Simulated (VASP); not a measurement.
La3Si2O:

```
La Si O
1.0
     3.43568   -4.87801    0.00000
     3.43568    4.87801    0.00000
     0.00000    0.00000    4.80442
La Si O
3 2 1
Cartesian
  1.7178 2.4390 0.0000
  1.7178 -2.4390 0.0000
  3.4357 0.0000 0.0000
  5.2998 0.0000 2.4022
  1.5716 0.0000 2.4022
  3.4357 0.0000 2.4022
```

The cell was generated, and may not be a known phase.

- Program: VASP 6.6.1
- Task: relaxation of cell and atoms
- Functional: PBE
- Potentials or basis: VASP PAW PBE potentials, release 64 (La, Si, O)
- Cutoff: 600 eV
- k mesh: 4 × 4 × 4
- Occupations: gaussian, width 0.1 eV
- Spin: no spin polarisation

At the start: pressure 2.7 GPa; volume 26.84 Å³/atom.

How do energy, volume and symmetry change on relaxing?

Over 24 steps the energy falls by 263.2 meV/atom and the volume is 34.92 Å³/atom (+30.1 %); space group Cmmm (No. 65, to 0.1 Å) before and after.

The path:
| step | energy change (eV) | largest force (eV/Å) | pressure (GPa) | volume (Å³) |
| --- | --- | --- | --- | --- |
| 1 | 0.0000 | 0.1895 | 2.69 | 161.04 |
| 2 | -0.2823 | 0.4977 | 0.59 | 171.66 |
| 3 | -0.5016 | 0.6613 | -2.26 | 191.22 |
| 4 | -0.6855 | 0.3866 | -1.13 | 191.69 |
| 5 | -0.7300 | 0.1901 | -0.17 | 191.79 |
| 6 | -0.8207 | 0.1810 | 0.12 | 191.34 |
| 7 | -1.0305 | 0.1740 | 1.21 | 189.24 |
| 8 | -0.9736 | 0.2400 | 5.03 | 181.86 |
| 9 | -1.1092 | 0.1989 | 2.75 | 186.33 |
| 10 | -1.1883 | 0.3473 | 1.70 | 190.20 |
| 11 | -1.2314 | 0.6089 | -0.28 | 198.54 |
| 12 | -1.2368 | 0.5527 | 0.20 | 196.52 |
| 13 | -1.2548 | 0.5529 | 0.05 | 197.87 |
| 14 | -1.3003 | 0.5479 | -0.30 | 201.92 |
| 15 | -1.3496 | 0.5064 | -0.94 | 210.08 |
| 16 | -1.3818 | 0.4403 | -0.48 | 208.88 |
| 17 | -1.4206 | 0.2419 | 0.80 | 205.85 |
| 18 | -1.4420 | 0.2240 | 0.78 | 205.94 |
| 19 | -1.4966 | 0.1557 | 0.72 | 206.19 |
| 20 | -1.5597 | 0.0002 | 0.68 | 206.60 |
| 21 | -1.5064 | 0.6322 | 1.31 | 207.09 |
| 22 | -1.5696 | 0.0754 | 0.71 | 206.75 |
| 23 | -1.5707 | 0.1121 | 0.74 | 206.81 |
| 24 | -1.5794 | 0.0214 | -0.12 | 209.53 |

Final structure:
```
La Si O
1.0
     5.17355   -4.44542    0.00000
     5.17355    4.44542    0.00000
     0.00000    0.00000    4.55537
La Si O
3 2 1
Direct
  0.00000 0.50000 0.00000
  0.50000 0.00000 0.00000
  0.50000 0.50000 0.00000
  0.69644 0.69644 0.50000
  0.30356 0.30356 0.50000
  0.50000 0.50000 0.50000
```

Caveat: the volume moved by over 15 % at a fixed basis, so the end points are rough; an odd number of electrons without spin polarisation forces a metal; a magnetic or distorted state may lie lower.

The PBE cell relaxation behind this (6 atoms in its input) took 23 min of wall time on one MPI rank of Intel Xeon 6975P-C (Granite Rapids). Command: `mpirun -np 1 vasp_std > vasp.out`. The host was shared, so the time is rough.
